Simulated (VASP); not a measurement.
# Si2Ge2Ir (I4/mmm) in VASP: notebook

Si2Ge2Ir is run at these levels: PBE; tasks: single point.

All numbers are computed with VASP 6.6.1; they aren't measurements. Logs are shortened: lines on timing, memory, paths and dates and some standing lists are left out, and cuts for length are marked.

## Step 1: The cell of the first run

The structure is tetragonal, space group I4/mmm (No. 139). The conventional cell has a = 5.088 Å, b = 5.088 Å, c = 7.005 Å, α = 90.00°, β = 90.00°, γ = 90.00°. Within 3.1 Å of Si (site symmetry 4mm) lie 1 Si at 2.33 Å and 1 Ir at 2.34 Å and 4 Ge at 2.80 Å. Within 3.6 Å of Ge (site symmetry mmm) lie 2 Ir at 2.54 Å and 8 Si at 2.80 to 3.45 Å and 6 Ge at 3.50 to 3.60 Å. Within 3.1 Å of Ir (site symmetry 4/mmm) lie 2 Si at 2.34 Å and 4 Ge at 2.54 Å.

The cell was built from a structure type or drawn by symmetry, and may not be a known phase.

## Step 2: Single point, PBE

Input file INCAR:

```
SYSTEM = Si2Ge2Ir
PREC = Accurate
ENCUT = 500
EDIFF = 1E-6
ISMEAR = 0
SIGMA = 0.2
LREAL = .False.
LASPH = .True.
NELM = 120
ALGO = Normal
ISIF = 2
LWAVE = .False.
LCHARG = .True.
GGA = PE
LELF = .True.
LVHAR = .True.
NBANDS = 30
GGA_COMPAT = .False.
```

Input file KPOINTS:

```
Automatic mesh
0
Gamma
  4 4 4
  0 0 0
```

Input file POSCAR:

```
Si2Ge2Ir
1.0
   -2.5441616648      2.5441616648      3.5023197987
    2.5441616648     -2.5441616648      3.5023197987
    2.5441616648      2.5441616648     -3.5023197987
Si Ge Ir
2 2 1
Direct
    0.8334156221      0.8334156221      0.0000000000
    0.1665843779      0.1665843779      0.0000000000
    0.5000000000      0.0000000000      0.5000000000
    0.0000000000      0.5000000000      0.5000000000
    0.5000000000      0.5000000000      0.0000000000
```

Potentials or basis: VASP PAW PBE potentials, release 64 (Si, Ge_d, Ir).

On the command line:

```bash
cat potpaw_PBE.64/Si/POTCAR potpaw_PBE.64/Ge_d/POTCAR potpaw_PBE.64/Ir/POTCAR > POTCAR
mpirun -np 1 vasp_std > vasp.out
```

OUTCAR:

```text
SYSTEM = Si2Ge2Ir
   PREC = Accurate
   ENCUT = 500
   EDIFF = 1E-6
   ISMEAR = 0
   LREAL = .False.
   LASPH = .True.
   NELM = 120
   ISIF = 2
   GGA = PE

 ion  position               nearest neighbor table
   1  0.833  0.833  0.000-   2 2.33   5 2.34   3 2.80   4 2.80   3 2.80   4 2.80
   2  0.167  0.167  0.000-   1 2.33   5 2.34   4 2.80   3 2.80   4 2.80   3 2.80
   3  0.500  0.000  0.500-   5 2.54   5 2.54   2 2.80   2 2.80   1 2.80   1 2.80
   4  0.000  0.500  0.500-   5 2.54   5 2.54   2 2.80   2 2.80   1 2.80   1 2.80
   5  0.500  0.500  0.000-   1 2.34   2 2.34   3 2.54   4 2.54   3 2.54   4 2.54

  LATTYP: Found a body centered tetragonal cell.
 ALAT       =     5.0883233296
 C/A-ratio  =     1.3766105539

  Lattice vectors:

 A1 = (  -2.5441616648,   2.5441616648,   3.5023197987)
 A2 = (   2.5441616648,  -2.5441616648,   3.5023197987)
 A3 = (   2.5441616648,   2.5441616648,  -3.5023197987)

Analysis of symmetry for initial positions (statically):
=====================================================================
 Subroutine PRICEL returns:
 Original cell was already a primitive cell.

 Routine SETGRP: Setting up the symmetry group for a
 body centered tetragonal supercell.

 Subroutine GETGRP returns: Found 16 space group operations
 (whereof 16 operations were pure point group operations)
 out of a pool of 16 trial point group operations.

The static configuration has the point symmetry D_4h.

Analysis of symmetry for dynamics (positions and initial velocities):
=====================================================================
 Subroutine PRICEL returns:
 Original cell was already a primitive cell.

 Routine SETGRP: Setting up the symmetry group for a
 body centered tetragonal supercell.

 Subroutine GETGRP returns: Found 16 space group operations
 (whereof 16 operations were pure point group operations)
 out of a pool of 16 trial point group operations.

The dynamic configuration has the point symmetry D_4h.

 Subroutine INISYM returns: Found 16 space group operations
 (whereof 16 operations are pure point group operations),
 and found     1 'primitive' translations

----------------------------------------------------------------------------------------

                                     Primitive cell

  volume of cell :      90.6787
[... 82 lines left out ...]
   NELM   =    120;   NELMIN=  2; NELMDL= -5     # of ELM steps
   EDIFF  = 0.1E-05   stopping-criterion for ELM
   LREAL  =      F    real-space projection
   EDIFFG = 0.1E-04   stopping-criterion for IOM
   NSW    =      0    number of steps for IOM
   IBRION =     -1    ionic relax: 0-MD 1-quasi-New 2-CG
   NFREE  =      0    steps in history (QN), initial steepest desc. (CG)
   ISIF   =      2    stress and relaxation
   ISYM   =      2    0-nonsym 1-usesym 2-fastsym
   POTIM  = 0.5000    time-step for ionic-motion
   TEBEG  =    0.0;   TEEND  =   0.0 temperature during run
   PSTRESS=    0.0 pullay stress
   NELECT =      45.0000    total number of electrons
   NUPDOWN=      -1.0000    fix difference up-down
   EMIN   =  10.00;   EMAX   =-10.00  energy-range for DOS
   EFERMI =   0.00;   METHOD = LEGACY
   ISMEAR =     0;   SIGMA  =   0.20  broadening in eV -4-tet -1-fermi 0-gaus
   EFERMI_NEDOS =   21; number of points for ismear=-14 and -15
   IALGO  =     38    algorithm
   IMIX   =      4    mixing-type and parameters
     AMIX     =   0.40;   BMIX     =  1.00
     AMIX_MAG =   1.60;   BMIX_MAG =  1.00
  volume/ion in A,a.u.               =      18.14       122.39
  Fermi-wavevector in a.u.,A,eV,Ry     =   1.296116  2.449304 22.856661  1.679917
  Thomas-Fermi vector in A             =   2.427593
   LORBIT       =      0    0 simple, 1 ext, 2 COOP (PROOUT), +10 PAW based schemes
   GGA     = PE    functional components
   LHFCALC =     F    Hartree Fock is set to
   AEXX    =    0.0000 exact exchange contribution
   IVDW    =     0    specifies the selected vdW correction
   LEPSILON=     F    determine dielectric tensor
   LRPA    =     F    only Hartree local field effects (RPA)
 non-spin polarized calculation
 Gauss-broadening in eV      SIGMA  =   0.20
  energy-cutoff  :      500.00
  volume of cell :       90.68
 maximum number of plane-waves:      2313
 NGX is ok and might be reduce to    40
   NGX = 19   NGY = 19   NGZ = 19

 number of electron      45.0000020 magnetization

 Free energy of the ion-electron system (eV)
  ---------------------------------------------------
  ext. energy  EPLUGINS =         0.00000000
  ---------------------------------------------------
  free energy    TOTEN  =       -27.14571059 eV

  energy without entropy =      -27.06502460  energy(sigma->0) =      -27.10536760

 E-fermi :   6.8786     XC(G=0): -11.0595

 val. band max:        6.8768223207   @ k =  -0.2500   0.2500   0.0000
 cond. band min:       6.9593304691   @ k =   0.2500   0.2500   0.0000
 fundamental gap:      0.0825081483
 Fermi energy:         6.8785874895

 k-point     1 :       0.0000    0.0000    0.0000
  band No.  band energies     occupation
      1     -17.6643      2.00000
      2     -17.6522      2.00000
      3     -17.6522      2.00000
      4     -17.6356      2.00000
      5     -17.5870      2.00000
      6     -17.5812      2.00000
[... 418 lines left out ...]
     29      12.0586      0.00000
     30      12.8249      0.00000

------------------------ aborting loop because EDIFF is reached ----------------------------------------

  FORCE on cell =-STRESS in cart. coord.  units (eV):
  Direction    XX          YY          ZZ          XY          YZ          ZX
  --------------------------------------------------------------------------------------
  -------------------------------------------------------------------------------------
  Total       -0.0121668     -0.0121668      0.0854423      0.0000000     -0.0000000      0.0000000
  in kB       -0.2149724     -0.2149724      1.5096564      0.0000000     -0.0000000      0.0000000
  external PRESSURE =       0.3599039 kB  Pullay stress =       0.0000000 kB

 VOLUME and BASIS-vectors are now :
 -----------------------------------------------------------------------------
  energy-cutoff  :      500.00
  volume of cell :       90.68
      direct lattice vectors                 reciprocal lattice vectors
    -2.544161665  2.544161665  3.502319799     0.000000000  0.196528392  0.142762520
     2.544161665 -2.544161665  3.502319799     0.196528392  0.000000000  0.142762520
     2.544161665  2.544161665 -3.502319799     0.196528392  0.196528392  0.000000000

 POSITION                                       TOTAL-FORCE (eV/Angst)
 -----------------------------------------------------------------------------------
      0.00000      0.00000      5.83778         0.000000      0.000000      0.039027
      0.00000      0.00000      1.16686        -0.000000     -0.000000     -0.039027
      0.00000      2.54416      0.00000         0.000000      0.000000     -0.000000
      2.54416      0.00000      0.00000         0.000000      0.000000     -0.000000
      0.00000      0.00000      3.50232         0.000000      0.000000     -0.000000
 -----------------------------------------------------------------------------------
    total drift:                               -0.000000     -0.000000      0.000000

  FREE ENERGIE OF THE ION-ELECTRON SYSTEM (eV)
  ---------------------------------------------------
  free  energy   TOTEN  =       -27.1457105925 eV

  energy  without entropy=      -27.0650245988  energy(sigma->0) =      -27.10536760
```

OSZICAR:

```text
N       E                     dE             d eps       ncg     rms          rms(c)
DAV:   1     0.399527584445E+03    0.39953E+03   -0.20421E+04   944   0.309E+03
DAV:   2     0.350075358149E+02   -0.36452E+03   -0.34975E+03   780   0.794E+02
DAV:   3    -0.247966005706E+02   -0.59804E+02   -0.58044E+02   916   0.176E+02
DAV:   4    -0.276938745712E+02   -0.28973E+01   -0.28835E+01   916   0.450E+01
DAV:   5    -0.277698639655E+02   -0.75989E-01   -0.75962E-01   968   0.762E+00    0.125E+01
DAV:   6    -0.274507047237E+02    0.31916E+00   -0.35095E+00  1034   0.121E+01    0.504E+00
DAV:   7    -0.272246709706E+02    0.22603E+00   -0.14763E+00  1022   0.910E+00    0.418E+00
DAV:   8    -0.271459994712E+02    0.78671E-01   -0.23659E-01  1020   0.374E+00    0.333E-01
DAV:   9    -0.271459081801E+02    0.91291E-04   -0.27000E-02  1026   0.134E+00    0.177E-01
DAV:  10    -0.271456883870E+02    0.21979E-03   -0.17867E-03  1042   0.325E-01    0.964E-02
DAV:  11    -0.271457107713E+02   -0.22384E-04   -0.20039E-04   948   0.945E-02    0.201E-02
DAV:  12    -0.271457111081E+02   -0.33682E-06   -0.18150E-05   964   0.428E-02    0.105E-02
DAV:  13    -0.271457105925E+02    0.51567E-06   -0.28142E-06   724   0.167E-02
   1 F= -.27145711E+02 E0= -.27105368E+02  d E =-.806860E-01
```

It took 76 s on 1 thread of Intel Xeon 8259CL, shared host; peak memory 0.25 GiB.

What came out:

* Free energy: -27.1457 eV
* Pressure: 0.0 GPa
* Largest force: 0.039 eV/Å
* Band gap on the k mesh: zero (an odd number of electrons rules out a gap without spin polarisation)

Forces in eV/Å, atoms in the order of the input:
```
Si   0.000  0.000  0.039
Si   0.000  0.000 -0.039
Ge   0.000  0.000  0.000
Ge   0.000  0.000  0.000
Ir   0.000  0.000  0.000
```

Levels at points of the mesh, in eV from the Fermi level:
```csv
k point,band 21,band 22,band 23,band 24,band 25,band 26
"(0.00, 0.00, 0.00)",-1.49,-0.38,-0.38,-0.21,0.41,1.58
"(0.50, 0.00, 0.00)",-1.03,-0.74,-0.02,0.12,1.91,2.16
"(0.50, 0.50, 0.00)",-0.21,1.33,1.54,1.66,1.71,3.72
"(0.50, 0.50, 0.50)",-0.55,1.12,1.12,1.75,2.15,2.95
```

Caveat: the k points lie up to 0.38 Å⁻¹ apart, too coarse for converged energies and pressures of a metal; spin-orbit coupling is left out, which moves the levels of the heavy elements.

## Step 3: Single point, PBE

This run uses another cell than the first one, of 23.02 Å³/atom.

Input file INCAR:

```
SYSTEM = Si2Ge2Ir
PREC = Accurate ; ENCUT = 500
EDIFF = 1E-6 ; ISMEAR = 0
SIGMA = 0.2 ; LREAL = .False.
LASPH = .True. ; NELM = 120
ALGO = Normal ; ISIF = 2
LWAVE = .False. ; LCHARG = .False.
GGA = PE ; NBANDS = 30
GGA_COMPAT = .False.
```

Input file KPOINTS:

```
Automatic mesh
0
Gamma
  5 5 5
  0 0 0
```

Input file POSCAR:

```
Si2Ge2Ir
1.0
   -2.3466902891      2.3466902891      5.2241066048
    2.3466902891     -2.3466902891      5.2241066048
    2.3466902891      2.3466902891     -5.2241066048
Si Ge Ir
2 2 1
Direct
    0.7500000000      0.2500000000      0.5000000000
    0.2500000000      0.7500000000      0.5000000000
    0.5000000000      0.0000000000      0.5000000000
    0.0000000000      0.5000000000      0.5000000000
    0.5000000000      0.5000000000      0.0000000000
```

Potentials or basis: VASP PAW PBE potentials, release 64 (Si, Ge_d, Ir).

On the command line:

```bash
cat potpaw_PBE.64/Si/POTCAR potpaw_PBE.64/Ge_d/POTCAR potpaw_PBE.64/Ir/POTCAR > POTCAR
mpirun -np 1 vasp_std > vasp.out
```

OUTCAR:

```text
SYSTEM = Si2Ge2Ir
   PREC = Accurate
   ENCUT = 500
   EDIFF = 1E-6
   ISMEAR = 0
   LREAL = .False.
   LASPH = .True.
   NELM = 120
   ISIF = 2
   GGA = PE

 ion  position               nearest neighbor table
   1  0.750  0.250  0.500-   3 2.61   4 2.61
   2  0.250  0.750  0.500-   3 2.61   4 2.61
   3  0.500  0.000  0.500-   5 2.35   5 2.35   1 2.61   2 2.61
   4  0.000  0.500  0.500-   5 2.35   5 2.35   1 2.61   2 2.61
   5  0.500  0.500  0.000-   3 2.35   4 2.35   3 2.35   4 2.35

  LATTYP: Found a body centered tetragonal cell.
[... 789 lines left out ...]
  -------------------------------------------------------------------------------------
  Total        0.1351278      0.1351278      0.0798346      0.0000000      0.0000000      0.0000000
  in kB        1.8813595      1.8813595      1.1115223      0.0000000      0.0000000      0.0000000
  external PRESSURE =       1.6247471 kB  Pullay stress =       0.0000000 kB

 VOLUME and BASIS-vectors are now :
 -----------------------------------------------------------------------------
  energy-cutoff  :      500.00
  volume of cell :      115.08
      direct lattice vectors                 reciprocal lattice vectors
    -2.346690289  2.346690289  5.224106605     0.000000000  0.213066037  0.095710145
     2.346690289 -2.346690289  5.224106605     0.213066037  0.000000000  0.095710145
     2.346690289  2.346690289 -5.224106605     0.213066037  0.213066037  0.000000000

 POSITION                                       TOTAL-FORCE (eV/Angst)
 -----------------------------------------------------------------------------------
     -0.00000      2.34669      2.61205         0.000000     -0.000000      0.000000
      2.34669     -0.00000      2.61205        -0.000000      0.000000     -0.000000
      0.00000      2.34669      0.00000        -0.000000      0.000000     -0.000000
      2.34669      0.00000      0.00000        -0.000000      0.000000     -0.000000
      0.00000      0.00000      5.22411        -0.000000      0.000000     -0.000000
 -----------------------------------------------------------------------------------
    total drift:                               -0.000000     -0.000000      0.000000

  FREE ENERGIE OF THE ION-ELECTRON SYSTEM (eV)
  ---------------------------------------------------
  free  energy   TOTEN  =       -24.3696864991 eV

  energy  without entropy=      -24.2896521835  energy(sigma->0) =      -24.32966934
```

stdout:

```text
POSCAR found type information on POSCAR SiGeIr
 POSCAR found :  3 types and       5 ions
 scaLAPACK will be used
 LDA part: xc-table for (Slater+PW92), standard interpolation
 POSCAR, INCAR and KPOINTS ok, starting setup
 FFT: planning ... GRIDC
 FFT: planning ... GRID_SOFT
 FFT: planning ... GRID
 WAVECAR not read
 entering main loop
```

Run time: 3 min. Hardware: 1 thread of Intel Xeon 8259CL, shared host; peak memory 0.36 GiB.

What came out:

| Item | Value |
| --- | --- |
| Free energy | -24.3697 eV |
| Pressure | 0.2 GPa |
| Band gap on the k mesh | zero (an odd number of electrons rules out a gap without spin polarisation) |

Levels at points of the mesh, in eV from the Fermi level:
```tsv
k point	band 19	band 20	band 21	band 22	band 23	band 24	band 25	band 26
(0.00, 0.00, 0.00)	-2.19	-2.19	-0.81	-0.34	-0.13	-0.13	1.76	1.76
```

Caveat: spin-orbit coupling is left out, which moves the levels of the heavy elements.

## Step 4: Single point, PBE

This run uses another cell than the first one, of 16.32 Å³/atom.

Input file INCAR:

```
PREC = Accurate ; ENCUT = 500
EDIFF = 1E-6 ; ISMEAR = 0
SIGMA = 0.2 ; LREAL = F
LASPH = T ; NELM = 120
ALGO = Normal ; ISIF = 2
LWAVE = F ; LCHARG = F
GGA = PE ; NBANDS = 30
GGA_COMPAT = F
```

Input file KPOINTS:

```
Automatic mesh
0
Gamma
  6 6 6
```

Input file POSCAR:

```
Si2Ge2Ir
1.0
   -1.5869640204      1.5869640204      8.0989667636
    1.5869640204     -1.5869640204      8.0989667636
    1.5869640204      1.5869640204     -8.0989667636
Si Ge Ir
2 2 1
Direct
    0.0842353641      0.0842353641      0.0000000000
    0.9157646359      0.9157646359      0.0000000000
    0.6798243594      0.6798243594      0.0000000000
    0.3201756406      0.3201756406      0.0000000000
    0.5000000000      0.5000000000      0.0000000000
```

On the command line:

```bash
cat potpaw_PBE.64/Si/POTCAR potpaw_PBE.64/Ge_d/POTCAR potpaw_PBE.64/Ir/POTCAR > POTCAR
mpirun -np 1 vasp_std > vasp.out
```

It took 10 min on 1 thread of Intel Xeon 8259CL, shared host; peak memory 0.58 GiB.

The run converged. Its results:

```yaml
Free_energy: -27.9735 eV
Pressure: 0.0 GPa
Largest_force: 0.059 eV/Å
Band_gap_on_the_k_mesh: zero (an odd number of electrons rules out a gap without spin polarisation)
```

Forces in eV/Å, atoms in the order of the input:
```
Si   0.000  0.000 -0.001
Si   0.000  0.000  0.001
Ge   0.000  0.000 -0.059
Ge   0.000  0.000  0.059
Ir   0.000  0.000  0.000
```

Stress tensor (GPa, compression positive):
```
-0.26  0.00  0.00
 0.00 -0.26  0.00
 0.00  0.00  0.61
```

Levels at points of the mesh, in eV from the Fermi level:
```tsv
k point	band 20	band 21	band 22	band 23	band 24	band 25
(0.00, 0.00, 0.00)	-0.61	0.65	0.65	1.91	1.91	2.85
(0.50, 0.00, 0.00)	-2.62	-2.51	-0.40	1.14	2.33	3.76
(0.50, 0.50, 0.00)	-2.72	-2.09	-1.57	-1.24	-0.45	-0.11
(0.50, 0.50, 0.50)	0.31	0.33	0.33	0.98	2.92	2.92
```

Caveat: spin-orbit coupling is left out, which moves the levels of the heavy elements.

(Continued in part 2 of 2.)
